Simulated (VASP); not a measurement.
Na2GaCl3:

```
CELL_PARAMETERS angstrom
-2.77378 2.77378 5.17484
2.77378 -2.77378 5.17484
2.77378 2.77378 -5.17484
ATOMIC_POSITIONS crystal
Na 0.75000 0.25000 0.50000
Na 0.25000 0.75000 0.50000
Ga 0.50000 0.50000 0.00000
Cl 0.71423 0.71423 0.00000
Cl 0.28577 0.28577 0.00000
Cl 0.00000 0.00000 0.00000
```

The cell was generated, and may not be a known phase.

- Program: VASP 6.6.1
- Task: relaxation of cell and atoms
- Functional: PBE
- Potentials or basis: VASP PAW PBE potentials, release 64 (Na_pv, Ga_d, Cl)
- Cutoff: 500 eV
- k mesh: 3 × 3 × 3
- Occupations: gaussian, width 0.15 eV
- Spin: no spin polarisation

At the start: pressure 7.2 GPa; volume 26.54 Å³/atom.

Task: How do energy, volume and symmetry change on relaxing?

Result: Over 12 steps the energy falls by 444.9 meV/atom and the volume is 31.27 Å³/atom (+17.8 %); space group I4/mmm (No. 139, to 0.1 Å) before and after.

Step by step:
```tsv
step	energy change (eV)	largest force (eV/Å)	pressure (GPa)	volume (Å³)
1	0.0000	2.8023	7.20	159.26
2	-2.2210	0.3413	-0.49	186.23
3	-2.2478	0.4155	-0.73	188.66
4	-2.2659	0.5145	-1.08	193.51
5	-2.3657	0.4829	-0.57	187.69
6	-2.4343	0.4766	0.41	179.38
7	-2.4357	0.4823	0.66	177.66
8	-2.4824	0.4304	0.50	179.76
9	-2.5876	0.2658	0.02	186.08
10	-2.6137	0.2068	-0.94	198.79
11	-2.6381	0.0181	-0.50	193.03
12	-2.6696	0.0062	0.00	187.63
```

Final structure:
```
Na Ga Cl
1.0
    -2.53882    2.53882    7.27733
     2.53882   -2.53882    7.27733
     2.53882    2.53882   -7.27733
Na Ga Cl
2 1 3
Cartesian
  0.0000 2.5388 3.6387
  2.5388 0.0000 3.6387
  2.5388 2.5388 0.0000
  2.5388 2.5388 2.8554
  0.0000 0.0000 4.4220
  2.5388 2.5388 -7.2773
```

Caveat: the k points lie up to 0.44 Å⁻¹ apart in the final cell; the volume moved by over 15 % at a fixed basis, so the end points are rough.

Timing: the PBE cell relaxation behind this (6 atoms in its input) took 6.9 min of wall time on one MPI rank of Intel Xeon 8481C. The command was `mpirun -np 1 vasp_std > vasp.out`. The host was shared, so the time is rough.
